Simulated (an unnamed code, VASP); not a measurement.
## Two plane-wave programs on Ta5N6

File POSCAR:

```
Ta5N6
1.0
    5.1996298250      0.0000000000      0.0000000000
   -2.5998149125      4.5030115188      0.0000000000
    0.0000000000      0.0000000000     23.7310778219
Ta N
10 12
Direct
    0.0000000000      0.0000000000      0.3160412711
    0.3333333333      0.6666666667      0.3773608474
    0.6666666667      0.3333333333      0.3773608474
    0.0000000000      0.0000000000      0.4386804237
    0.3333333333      0.6666666667      0.5000000000
    0.6666666667      0.3333333333      0.5000000000
    0.0000000000      0.0000000000      0.5613195763
    0.3333333333      0.6666666667      0.6226391526
    0.6666666667      0.3333333333      0.6226391526
    0.0000000000      0.0000000000      0.6839587289
    0.0000000000      0.3924063645      0.3160412711
    0.3924063645      0.0000000000      0.3160412711
    0.6075936355      0.6075936355      0.3160412711
    0.0000000000      0.3924063645      0.4386804237
    0.3924063645      0.0000000000      0.4386804237
    0.6075936355      0.6075936355      0.4386804237
    0.0000000000      0.3924063645      0.5613195763
    0.3924063645      0.0000000000      0.5613195763
    0.6075936355      0.6075936355      0.5613195763
    0.0000000000      0.3924063645      0.6839587289
    0.3924063645      0.0000000000      0.6839587289
    0.6075936355      0.6075936355      0.6839587289
```

The input INCAR.step1:

```
  ALGO = Normal
  DIPOL = 0.5 0.5 0.500
  EDIFF = 1E-4
  ENCUT = 520
  GGA = PE
  IDIPOL = 3
  ISMEAR = 0
  LASPH = True
  LCHARG = False
  LDIPOL = True
  LREAL = Auto
  LWAVE = True
  NBANDS = 102
  NELM = 60
  PREC = Accurate
  SIGMA = 0.1
```

The input INCAR.step2:

```
  ALGO = Normal
  DIPOL = 0.5 0.5 0.500
  EDIFF = 1E-6
  ENCUT = 520
  IDIPOL = 3
  ISIF = 2
  ISMEAR = 0
  ISTART = 1
  LASPH = True
  LCHARG = True
  LDIPOL = True
  LELF = True
  LMIXTAU = True
  LREAL = Auto
  LVACPOTAV = True
  LVHAR = True
  LWAVE = False
  METAGGA = R2SCAN
  NBANDS = 102
  NELM = 60
  PREC = Accurate
  SIGMA = 0.1
```

KPOINTS

```
k-points
0
Gamma
  9 9 1
```

Input for the unnamed code:

```yaml
crystal:
  lattice:
    - [5.199629825, 0.0, 0.0]
    - [-2.5998149125, 4.5030115188, 0.0]
    - [0.0, 0.0, 23.7310778219]
  atoms:
    - { symbol: Ta, position: [0.0, 0.0, 0.3160412711] }
    - { symbol: "N", position: [0.0, 0.3924063645, 0.3160412711] }
    - { symbol: "N", position: [0.3924063645, 0.0, 0.3160412711] }
    - { symbol: "N", position: [0.6075936355, 0.6075936355, 0.3160412711] }
    - { symbol: Ta, position: [0.3333333333, 0.6666666667, 0.3773608474] }
    - { symbol: Ta, position: [0.6666666667, 0.3333333333, 0.3773608474] }
    - { symbol: Ta, position: [0.0, 0.0, 0.4386804237] }
    - { symbol: "N", position: [0.0, 0.3924063645, 0.4386804237] }
    - { symbol: "N", position: [0.3924063645, 0.0, 0.4386804237] }
    - { symbol: "N", position: [0.6075936355, 0.6075936355, 0.4386804237] }
    - { symbol: Ta, position: [0.3333333333, 0.6666666667, 0.5] }
    - { symbol: Ta, position: [0.6666666667, 0.3333333333, 0.5] }
    - { symbol: Ta, position: [0.0, 0.0, 0.5613195763] }
    - { symbol: "N", position: [0.0, 0.3924063645, 0.5613195763] }
    - { symbol: "N", position: [0.3924063645, 0.0, 0.5613195763] }
    - { symbol: "N", position: [0.6075936355, 0.6075936355, 0.5613195763] }
    - { symbol: Ta, position: [0.3333333333, 0.6666666667, 0.6226391526] }
    - { symbol: Ta, position: [0.6666666667, 0.3333333333, 0.6226391526] }
    - { symbol: Ta, position: [0.0, 0.0, 0.6839587289] }
    - { symbol: "N", position: [0.0, 0.3924063645, 0.6839587289] }
    - { symbol: "N", position: [0.3924063645, 0.0, 0.6839587289] }
    - { symbol: "N", position: [0.6075936355, 0.6075936355, 0.6839587289] }
basis:
  ecutwfc: 500
kpoints:
  mp_grid: { grid: [9, 9, 1] }
hamiltonian:
  xc: r2scan
scf:
  occupations: { method: gaussian, width: 0.1 }
output:
  forces: true
  stress: true
  eigenvalues: true
  write_density: true
  write_potential: true
  elf: true
  volumetric_format: npy
efield:
  axis: 3
  dipole_correction: true
  ramp_width: 0.04
```

Alike in both runs: task single point; functional r2SCAN; k mesh 9 × 9 × 1; occupations gaussian, width 0.1 eV; no spin polarisation.

```csv
,VASP,unnamed code
version,VASP 6.6.1,unnamed code
potentials or method,"VASP PAW PBE potentials, release 64 (Ta_pv, N)","scalar-relativistic, plane waves, PAW"
plane-wave cutoff (eV),520,500
valence electrons in the cell,170,190
```

|  | VASP | unnamed code | unnamed code less VASP |
| --- | --- | --- | --- |
| gap on the k mesh at the Fermi level (eV) | none | none | - |
| rms of the force components (eV/Å) | 1.755 | 1.768 | +0.0136 |
| work function, face that differs most (eV) | 5.34 | 5.34 | 0.000 |

VASP's potentials were made for PBE, not for r2SCAN. A gap of «none» marks a metal or a gap that the smearing closes. With one functional, cell and mesh, what is left measures potentials, basis and numerics. VASP's potentials hold 170 valence electrons a cell and the unnamed code's 190, so a difference there can come from the potentials and not from the codes. The unnamed code's warnings: xc potential rough in thin density.

Neither program's run includes spin-orbit coupling.

Cost of the runs:

|  | unnamed code | VASP |
| --- | --- | --- |
| wall time | 33 s | not given |
| run on | 2 threads | 1 core |
| processor | AMD EPYC 9R45 (Zen 5) | virtual AMD Turin |
| launch command | `dft run input.yaml --threads 2 --pin off --max-ram 5120MiB --backend cpu --events-out ev --progress --plain --runs-dir out` | `mpirun -np 1 vasp_std > vasp.out` |

Each run was timed once on a shared host, so it is rough. A run may also have computed things that aren't shown. The unnamed code was a development build. These times show the scale of the cost.
